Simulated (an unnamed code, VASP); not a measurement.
## Two plane-wave programs on TiO2

```
Ti O
1.0
    -1.89210    1.89210    4.75730
     1.89210   -1.89210    4.75730
     1.89210    1.89210   -4.75730
Ti O
2 4
Cartesian
  0.0000 1.8921 2.3786
  0.0000 0.0000 0.0000
  0.0000 0.0000 7.5346
  0.0000 1.8921 0.3987
  0.0000 1.8921 4.3586
  0.0000 0.0000 1.9800
```

Alike in both runs: task relaxation of cell and atoms; functional PBEsol; k mesh 10 × 10 × 10; occupations fermi-dirac, width 0.05 eV; no spin polarisation; Hubbard terms Ti d U = 1.0 eV.

|  | VASP | unnamed code |
| --- | --- | --- |
| version | VASP 6.6.1 | unnamed code |
| potentials or method | VASP PAW PBE potentials, release 64 (Ti_sv, O) | unnamed-code PAW |
| plane-wave cutoff (eV) | 600 | 420 |
| valence electrons in the cell | 48 | 48 |

The unnamed code gave:

* gap on the k mesh at the Fermi level, each at its own relaxed structure (eV): 2.24
* relaxed volume (Å³/atom): 11.36
* relaxed length of the cell vector where the two differ most in proportion (Å): 5.480

Problem. Estimate VASP's values.

Solution. gap on the k mesh at the Fermi level, each at its own relaxed structure (eV): 2.20; relaxed volume (Å³/atom): 11.43; relaxed length of the cell vector where the two differ most in proportion (Å): 5.481.

VASP's potentials were made for PBE, not for PBEsol. The programs project onto different local orbitals, so the same U acts differently, and such runs can settle in different states.

Noted on the unnamed code's run: the plane-wave basis is chosen anew once the cell has moved, so the energies of steps on either side of that aren't comparable.

How long it took:

|  | VASP | unnamed code |
| --- | --- | --- |
| wall time | not given | 59 s |
| run on | 1 core | 1 thread |
| processor | Intel Xeon Platinum 8259CL (Skylake/Cascade Lake) | Intel Xeon at 2.3 GHz |
| launch command | `mpirun -np 1 vasp_std > vasp.out` | `dft run input.yaml --threads 1 --pin off --max-ram 3584MiB --backend cpu --events-out ev --progress --plain --runs-dir out` |

Each time is that of a single run on a shared host, so it is rough. The unnamed code's time covers its whole relaxation, of 6 steps. The unnamed code was a development build.
